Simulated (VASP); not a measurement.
# KBr (Fm-3m) in VASP: a series of runs

Runs on KBr. Level: PBEsol. Tasks: single point.

Program: VASP 6.6.1. These are calculated values, not measurements. Logs are shortened: lines on timing, memory, paths and dates and some standing lists are left out, and cuts for length are marked.

### 1 The cell of the first run

Symmetry: Fm-3m, No. 225, cubic system. Conventional cell: a = 6.550 Å, b = 6.550 Å, c = 6.550 Å, α = 90.00°, β = 90.00°, γ = 90.00°. K (site symmetry m-3m) has 6 Br at 3.27 Å within 4.3 Å. Br (site symmetry m-3m) has 6 K at 3.27 Å within 4.3 Å.

### 2 Single point, PBEsol

Input file INCAR:

```
SYSTEM = KBr
PREC     = Accurate       ! precision mode
ENCUT    = 500            ! plane-wave cutoff, eV
EDIFF    = 1E-6           ! SCF threshold, eV
ISMEAR   = 0              ! smearing method
SIGMA    = 0.02           ! smearing width, eV
LREAL    = .False.        ! projectors in reciprocal space
LASPH    = .True.         ! aspherical terms in the spheres
NELM     = 120            ! most SCF steps
ALGO     = Normal         ! electronic algorithm
ISIF     = 2              ! what is computed and relaxed
LWAVE    = .False.        ! write WAVECAR
LCHARG   = .True.         ! write CHGCAR
GGA      = PS             ! functional
LELF     = .True.         ! ELF
LVHAR    = .True.       
NBANDS   = 15             ! bands
GGA_COMPAT= .False.
```

Input file KPOINTS:

```
Automatic mesh
0
Gamma
  6 6 6
  0 0 0
```

Input file POSCAR:

```
KBr
1.0
    0.0000000000      3.2749832239      3.2749832239
    3.2749832239      0.0000000000      3.2749832239
    3.2749832239      3.2749832239      0.0000000000
K Br
1 1
Direct
    0.0000000000      0.0000000000      0.0000000000
    0.5000000000      0.5000000000      0.5000000000
```

Potentials or basis: VASP PAW PBE potentials, release 64 (K_sv, Br).

Launch:

```console
cat potpaw_PBE.64/K_sv/POTCAR potpaw_PBE.64/Br/POTCAR > POTCAR
mpirun -np 1 vasp_std > vasp.out
```

OUTCAR:

```text
SYSTEM = KBr
   PREC = Accurate
   ENCUT = 500
   EDIFF = 1E-6
   ISMEAR = 0
   LREAL = .False.
   LASPH = .True.
   NELM = 120
   ISIF = 2
   GGA = PS

 ion  position               nearest neighbor table
   1  0.000  0.000  0.000-   2 3.27   2 3.27   2 3.27   2 3.27   2 3.27   2 3.27
   2  0.500  0.500  0.500-   1 3.27   1 3.27   1 3.27   1 3.27   1 3.27   1 3.27

  LATTYP: Found a face centered cubic cell.
 ALAT       =     6.5499664478

  Lattice vectors:

 A1 = (   0.0000000000,   3.2749832239,   3.2749832239)
 A2 = (   3.2749832239,   0.0000000000,   3.2749832239)
 A3 = (   3.2749832239,   3.2749832239,   0.0000000000)

Analysis of symmetry for initial positions (statically):
=====================================================================
 Subroutine PRICEL returns:
 Original cell was already a primitive cell.

 Routine SETGRP: Setting up the symmetry group for a
 face centered cubic supercell.

 Subroutine GETGRP returns: Found 48 space group operations
 (whereof 48 operations were pure point group operations)
 out of a pool of 48 trial point group operations.

The static configuration has the point symmetry O_h .

Analysis of symmetry for dynamics (positions and initial velocities):
=====================================================================
 Subroutine PRICEL returns:
 Original cell was already a primitive cell.

 Routine SETGRP: Setting up the symmetry group for a
 face centered cubic supercell.

 Subroutine GETGRP returns: Found 48 space group operations
 (whereof 48 operations were pure point group operations)
 out of a pool of 48 trial point group operations.

The dynamic configuration has the point symmetry O_h .

 Subroutine INISYM returns: Found 48 space group operations
 (whereof 48 operations are pure point group operations),
 and found     1 'primitive' translations

----------------------------------------------------------------------------------------

                                     Primitive cell

  volume of cell :      70.2518

  direct lattice vectors                    reciprocal lattice vectors
     0.000000000  3.274983224  3.274983224    -0.152672538  0.152672538  0.152672538
     3.274983224  0.000000000  3.274983224     0.152672538 -0.152672538  0.152672538
     3.274983224  3.274983224  0.000000000     0.152672538  0.152672538 -0.152672538

  length of vectors
     4.631525692  4.631525692  4.631525692     0.264436592  0.264436592  0.264436592

  position of ions in fractional coordinates (direct lattice)
     0.000000000  0.000000000  0.000000000
     0.500000000  0.500000000  0.500000000

  ion indices of the primitive-cell ions
   primitive index   ion index
                 1           1
                 2           2

----------------------------------------------------------------------------------------

 KPOINTS: Automatic mesh

Automatic generation of k-mesh.
 Grid dimensions read from file:
 generate k-points for:    6    6    6

 Generating k-lattice:

  Cartesian coordinates                     Fractional coordinates (reciprocal lattice)
    -0.025445423  0.025445423  0.025445423     0.166666667  0.000000000  0.000000000
     0.025445423 -0.025445423  0.025445423     0.000000000  0.166666667  0.000000000
     0.025445423  0.025445423 -0.025445423     0.000000000  0.000000000  0.166666667

  Length of vectors
     0.044072765  0.044072765  0.044072765

  Shift w.r.t. Gamma in fractional coordinates (k-lattice)
     0.000000000  0.000000000  0.000000000

 Subroutine IBZKPT returns following result:
 ===========================================

 Found     16 irreducible k-points:

 Following reciprocal coordinates:
            Coordinates               Weight
  0.000000  0.000000  0.000000      1.000000
  0.166667  0.000000  0.000000      8.000000
  0.333333  0.000000  0.000000      8.000000
  0.500000  0.000000  0.000000      4.000000
  0.166667  0.166667  0.000000      6.000000
  0.333333  0.166667  0.000000     24.000000
[... 8 lines left out ...]
 -0.333333  0.333333  0.166667     24.000000
 -0.333333  0.500000  0.166667     12.000000
   k-points           NKPTS =     16   k-points in BZ     NKDIM =     16   number of bands    NBANDS=     15
   number of dos      NEDOS =    301   number of ions     NIONS =      2
   total plane-waves  NPLWV =  46656
   dimension x,y,z NGX =    36 NGY =   36 NGZ =   36
   dimension x,y,z NGXF=    72 NGYF=   72 NGZF=   72
   ions per type =               1   1
   NGX,Y,Z   is equivalent  to a cutoff of  12.92, 12.92, 12.92 a.u.
   NGXF,Y,Z  is equivalent  to a cutoff of  25.84, 25.84, 25.84 a.u.
 SYSTEM =  KBr
   PREC   = accura    normal or accurate (medium, high low for compatibility)
   ISTART =      0    job   : 0-new  1-cont  2-samecut
   ICHARG =      2    charge: 1-file 2-atom 10-const
   ISPIN  =      1    spin polarized calculation?
   LNONCOLLINEAR =      F non collinear calculations
   LSORBIT =      F    spin-orbit coupling
   LASPH  =      T    aspherical Exc in radial PAW
   ENCUT  =  500.0 eV  36.75 Ry    6.06 a.u.   8.44  8.44  8.44*2*pi/ulx,y,z
   NELM   =    120;   NELMIN=  2; NELMDL= -5     # of ELM steps
   EDIFF  = 0.1E-05   stopping-criterion for ELM
   LREAL  =      F    real-space projection
   EDIFFG = 0.1E-04   stopping-criterion for IOM
   NSW    =      0    number of steps for IOM
   IBRION =     -1    ionic relax: 0-MD 1-quasi-New 2-CG
   NFREE  =      0    steps in history (QN), initial steepest desc. (CG)
   ISIF   =      2    stress and relaxation
   ISYM   =      2    0-nonsym 1-usesym 2-fastsym
   POTIM  = 0.5000    time-step for ionic-motion
   TEBEG  =    0.0;   TEEND  =   0.0 temperature during run
   PSTRESS=    0.0 pullay stress
   NELECT =      16.0000    total number of electrons
   NUPDOWN=      -1.0000    fix difference up-down
   EMIN   =  10.00;   EMAX   =-10.00  energy-range for DOS
   EFERMI =   0.00;   METHOD = LEGACY
   ISMEAR =     0;   SIGMA  =   0.02  broadening in eV -4-tet -1-fermi 0-gaus
   EFERMI_NEDOS =   21; number of points for ismear=-14 and -15
   IALGO  =     38    algorithm
   IMIX   =      4    mixing-type and parameters
     AMIX     =   0.40;   BMIX     =  1.00
     AMIX_MAG =   1.60;   BMIX_MAG =  1.00
  volume/ion in A,a.u.               =      35.13       237.04
  Fermi-wavevector in a.u.,A,eV,Ry     =   0.999760  1.889272 13.599295  0.999520
  Thomas-Fermi vector in A             =   2.132072
   LORBIT       =      0    0 simple, 1 ext, 2 COOP (PROOUT), +10 PAW based schemes
   GGA     = PS    functional components
   LHFCALC =     F    Hartree Fock is set to
   AEXX    =    0.0000 exact exchange contribution
   IVDW    =     0    specifies the selected vdW correction
   LEPSILON=     F    determine dielectric tensor
   LRPA    =     F    only Hartree local field effects (RPA)
 non-spin polarized calculation
 Gauss-broadening in eV      SIGMA  =   0.02
  energy-cutoff  :      500.00
  volume of cell :       70.25
 maximum number of plane-waves:      1807
 NGX is ok and might be reduce to    36
   NGX = 17   NGY = 17   NGZ = 17

 number of electron      15.9999999 magnetization

 Free energy of the ion-electron system (eV)
  ---------------------------------------------------
  ext. energy  EPLUGINS =         0.00000000
  ---------------------------------------------------
  free energy    TOTEN  =        -6.45980886 eV

  energy without entropy =       -6.45980886  energy(sigma->0) =       -6.45980886

 E-fermi :  -1.6116     XC(G=0):  -7.6418

 val. band max:       -1.7357415417   @ k =   0.0000   0.0000   0.0000
 cond. band min:       2.5990616547   @ k =   0.0000   0.0000   0.0000
 fundamental gap:      4.3348031964
 Fermi energy:        -1.6116382925

 k-point     1 :       0.0000    0.0000    0.0000
  band No.  band energies     occupation
      1     -29.3001      2.00000
      2     -14.0710      2.00000
      3     -12.8448      2.00000
      4     -12.8448      2.00000
      5     -12.8448      2.00000
      6      -1.7357      2.00000
      7      -1.7357      2.00000
      8      -1.7357      2.00000
      9       2.5991      0.00000
     10       5.7932      0.00000
     11       5.7932      0.00000
     12       5.7932      0.00000
     13       6.6473      0.00000
     14       6.6473      0.00000
     15       9.7089      0.00000

 k-point     2 :       0.1667    0.0000    0.0000
  band No.  band energies     occupation
      1     -29.2985      2.00000
      2     -14.1184      2.00000
      3     -12.8463      2.00000
      4     -12.8463      2.00000
      5     -12.7786      2.00000
      6      -2.1295      2.00000
      7      -1.8319      2.00000
      8      -1.8319      2.00000
      9       3.2790      0.00000
     10       5.6401      0.00000
     11       6.1280      0.00000
     12       6.1280      0.00000
     13       7.0214      0.00000
     14       7.0214      0.00000
     15      10.6702      0.00000

 k-point     3 :       0.3333    0.0000    0.0000
  band No.  band energies     occupation
      1     -29.2952      2.00000
      2     -14.2016      2.00000
      3     -12.8494      2.00000
      4     -12.8494      2.00000
      5     -12.6569      2.00000
      6      -2.7381      2.00000
      7      -2.0115      2.00000
      8      -2.0115      2.00000
      9       4.3808      0.00000
     10       5.9263      0.00000
     11       7.0237      0.00000
     12       7.0237      0.00000
     13       7.9597      0.00000
     14       7.9597      0.00000
     15       9.8386      0.00000

 k-point     4 :       0.5000    0.0000    0.0000
  band No.  band energies     occupation
      1     -29.2935      2.00000
      2     -14.2388      2.00000
      3     -12.8509      2.00000
      4     -12.8509      2.00000
      5     -12.6000      2.00000
      6      -2.9915      2.00000
      7      -2.0958      2.00000
      8      -2.0958      2.00000
      9       4.7468      0.00000
     10       6.4739      0.00000
     11       8.0471      0.00000
     12       8.0471      0.00000
     13       8.3127      0.00000
     14       8.3127      0.00000
     15       9.2966      0.00000
[... 163 lines left out ...]
 k-point    14 :       0.5000    0.3333    0.1667
  band No.  band energies     occupation
      1     -29.2931      2.00000
      2     -14.1224      2.00000
      3     -12.8898      2.00000
      4     -12.8692      2.00000
      5     -12.7273      2.00000
      6      -2.6569      2.00000
      7      -2.1328      2.00000
      8      -2.1040      2.00000
      9       4.9910      0.00000
     10       5.2835      0.00000
     11       7.1010      0.00000
     12       7.9765      0.00000
     13       8.0658      0.00000
     14       8.2197      0.00000
     15       9.3363      0.00000

 k-point    15 :      -0.3333    0.3333    0.1667
  band No.  band energies     occupation
      1     -29.2920      2.00000
      2     -14.1093      2.00000
      3     -12.9009      2.00000
      4     -12.8862      2.00000
      5     -12.7228      2.00000
      6      -2.6151      2.00000
      7      -2.2962      2.00000
      8      -2.1591      2.00000
      9       5.3787      0.00000
     10       5.7699      0.00000
     11       6.8231      0.00000
     12       7.4305      0.00000
     13       8.6383      0.00000
     14       8.9295      0.00000
     15       9.3895      0.00000

 k-point    16 :      -0.3333    0.5000    0.1667
  band No.  band energies     occupation
      1     -29.2915      2.00000
      2     -14.0369      2.00000
      3     -12.9331      2.00000
      4     -12.9016      2.00000
      5     -12.7839      2.00000
      6      -2.4830      2.00000
      7      -2.2439      2.00000
      8      -2.2097      2.00000
      9       4.7391      0.00000
     10       6.1777      0.00000
     11       6.4985      0.00000
     12       7.5211      0.00000
     13       8.2844      0.00000
     14       9.1343      0.00000
     15       9.6377      0.00000

------------------------ aborting loop because EDIFF is reached ----------------------------------------

  FORCE on cell =-STRESS in cart. coord.  units (eV):
  Direction    XX          YY          ZZ          XY          YZ          ZX
  --------------------------------------------------------------------------------------
  -------------------------------------------------------------------------------------
  Total        0.0238963      0.0238963      0.0238963      0.0000000     -0.0000000      0.0000000
  in kB        0.5449832      0.5449832      0.5449832      0.0000000     -0.0000000      0.0000000
  external PRESSURE =       0.5449832 kB  Pullay stress =       0.0000000 kB

 VOLUME and BASIS-vectors are now :
 -----------------------------------------------------------------------------
  energy-cutoff  :      500.00
  volume of cell :       70.25
      direct lattice vectors                 reciprocal lattice vectors
     0.000000000  3.274983224  3.274983224    -0.152672538  0.152672538  0.152672538
     3.274983224  0.000000000  3.274983224     0.152672538 -0.152672538  0.152672538
     3.274983224  3.274983224  0.000000000     0.152672538  0.152672538 -0.152672538

 POSITION                                       TOTAL-FORCE (eV/Angst)
 -----------------------------------------------------------------------------------
      0.00000      0.00000      0.00000        -0.000000      0.000000     -0.000000
      3.27498      3.27498      3.27498         0.000000      0.000000      0.000000
 -----------------------------------------------------------------------------------
    total drift:                                0.000000      0.000000      0.000000

  FREE ENERGIE OF THE ION-ELECTRON SYSTEM (eV)
  ---------------------------------------------------
  free  energy   TOTEN  =        -6.4598088629 eV

  energy  without entropy=       -6.4598088629  energy(sigma->0) =       -6.45980886
```

Run time: 42 s. Hardware: 1 thread of Intel Xeon 8259CL, shared host; peak memory 0.21 GiB.

What came out:

```yaml
Free_energy: -6.4598 eV
Pressure: 0.1 GPa
Band_gap_on_the_k_mesh: 4.33 eV
```

Caveat: the PAW data sets were made with another functional, which shifts forces and pressure a little.

### 3 Single point, PBEsol

Input file INCAR:

```
PREC     = Accurate       # precision mode
ENCUT    = 500            # plane-wave cutoff, eV
EDIFF    = 1E-6           # SCF threshold, eV
ISMEAR   = 0              # smearing method
SIGMA    = 0.02           # smearing width, eV
LREAL    = False          # projectors in reciprocal space
LASPH    = True           # aspherical terms in the spheres
NELM     = 120            # most SCF steps
ALGO     = Normal         # electronic algorithm
ISIF     = 2              # what is computed and relaxed
LWAVE    = False          # write WAVECAR
LCHARG   = True           # write CHGCAR
GGA      = PS             # functional
LELF     = True           # ELF
LVHAR    = True         
NBANDS   = 15             # bands
GGA_COMPAT= False
```

Input file KPOINTS:

```
Automatic mesh
0
Gamma
  6 6 6
```

POSCAR is that of step 2.

Potentials or basis: VASP PAW PBE potentials, release 64 (K_sv, Br).

Launch:

```console
cat potpaw_PBE.64/K_sv/POTCAR potpaw_PBE.64/Br/POTCAR > POTCAR
mpirun -np 1 vasp_std > vasp.out
```

Run time: 23 s. Hardware: 1 thread of Intel Xeon 8259CL, shared host; peak memory 0.2 GiB.

Results (log left out):

| Item | Value |
| --- | --- |
| Free energy | -6.4598 eV |
| Pressure | 0.1 GPa |
| Band gap on the k mesh | 4.33 eV |

Levels at points of the mesh, in eV from the valence-band top:
| k point | band 5 | band 6 | band 7 | band 8 | band 9 | band 10 | band 11 | band 12 |
| --- | --- | --- | --- | --- | --- | --- | --- | --- |
| (0.00, 0.00, 0.00) | -11.11 | 0.00 | 0.00 | 0.00 | 4.33 | 7.53 | 7.53 | 7.53 |
| (0.50, 0.00, 0.00) | -10.86 | -1.26 | -0.36 | -0.36 | 6.48 | 8.21 | 9.78 | 9.78 |
| (0.50, 0.50, 0.00) | -11.15 | -0.86 | -0.30 | -0.30 | 5.71 | 7.17 | 9.37 | 9.47 |

Caveat: the PAW data sets were made with another functional, which shifts forces and pressure a little.

### 4 Single point, PBEsol

This run uses another cell than the first one, of 38.93 Å³/atom.

Input file INCAR:

```
PREC = Accurate ; ENCUT = 500
EDIFF = 1E-6 ; ISMEAR = 0
SIGMA = 0.1 ; LREAL = F
LASPH = T ; NELM = 120
ALGO = Normal ; ISIF = 2
LWAVE = F ; LCHARG = F
GGA = PS ; NBANDS = 15
GGA_COMPAT = F
```

Input file KPOINTS:

```
regular mesh
0
Gamma
  6 6 6
```

Input file POSCAR:

```
KBr
1.0
    0.0000000000      3.3892460799      3.3892460799
    3.3892460799      0.0000000000      3.3892460799
    3.3892460799      3.3892460799      0.0000000000
K Br
1 1
Direct
    0.0000000000      0.0000000000      0.0000000000
    0.5000000000      0.5000000000      0.5000000000
```

Launch:

```console
cat potpaw_PBE.64/K_sv/POTCAR potpaw_PBE.64/Br/POTCAR > POTCAR
mpirun -np 1 vasp_std > vasp.out
```

Wall time 24 s (1 thread of Intel Xeon 8259CL, shared host); peak memory 0.21 GiB.

The run converged. Its results:

```yaml
Free_energy: -6.4301 eV
Pressure: -1.2 GPa
Band_gap_on_the_k_mesh: 4.10 eV
```

Levels at points of the mesh, in eV from the valence-band top:
```csv
k point,band 4,band 5,band 6,band 7,band 8,band 9,band 10,band 11,band 12,band 13
"(0.00, 0.00, 0.00)",-11.33,-11.33,0.00,0.00,0.00,4.10,7.51,7.51,7.51,8.30
"(0.50, 0.00, 0.00)",-11.33,-11.13,-1.05,-0.28,-0.28,6.28,7.83,9.51,9.51,9.73
"(0.50, 0.50, 0.00)",-11.36,-11.36,-0.75,-0.26,-0.26,5.83,6.82,8.93,9.19,9.34
```

Caveat: the PAW data sets were made with another functional, which shifts forces and pressure a little.
